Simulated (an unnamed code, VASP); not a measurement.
## AlFe3B in VASP and in the unnamed code

```
Al Fe B
1.0
     3.57522    0.00000    0.00000
     0.00000    3.57522    0.00000
     0.00000    0.00000    4.79282
Al Fe B
1 3 1
Cartesian
  1.7876 1.7876 2.1207
  1.7876 1.7876 4.6528
  1.7876 0.0000 0.8918
  0.0000 1.7876 0.8918
  0.0000 0.0000 0.2315
```

Alike in both runs: task relaxation of cell and atoms; functional PBE; k mesh 6 × 6 × 4; occupations gaussian, width 0.1 eV; collinear spin.

|  | VASP | unnamed code |
| --- | --- | --- |
| version | VASP 6.6.1 | unnamed code |
| potentials or method | VASP PAW PBE potentials, release 64 (Al, Fe, B) | scalar-relativistic, plane waves, PAW |
| plane-wave cutoff (eV) | 600 | 420 |
| valence electrons in the cell | 30 | 54 |

```csv
,VASP,unnamed code,unnamed code less VASP
"gap on the k mesh at the Fermi level, each at its own relaxed structure (eV)",none,none,-
net moment per atom (μB),1.13,1.13,0.000
size of the moment on the site where the two differ most (μB),1.91,1.87,-0.045
relaxed volume (Å³/atom),13.00,13.01,+0.002
relaxed length of the cell vector where the two differ most in proportion (Å),6.417,6.407,-0.0107
```

Site moments also hang on the region over which each program counts them. A gap of «none» marks a metal or a gap that the smearing closes. VASP's potentials hold 30 valence electrons a cell and the unnamed code's 54, so a difference there can come from the potentials and not from the codes.

Cost of the runs:

|  | VASP | unnamed code |
| --- | --- | --- |
| wall time | not given | 15 min |
| run on | 1 core | 1 thread |
| processor | Intel Xeon 6975P-C (Granite Rapids) | AMD EPYC (Zen 3) |
| launch command | `mpirun -np 1 vasp_std > vasp.out` | `dft run input.yaml --threads 1 --pin off --max-ram 2560MiB --backend cpu --events-out ev --progress --plain --runs-dir out` |

Each time is that of a single run on a host shared with other jobs, which can slow it. The unnamed code's time covers its whole relaxation, of 22 steps. The unnamed code was a development build.
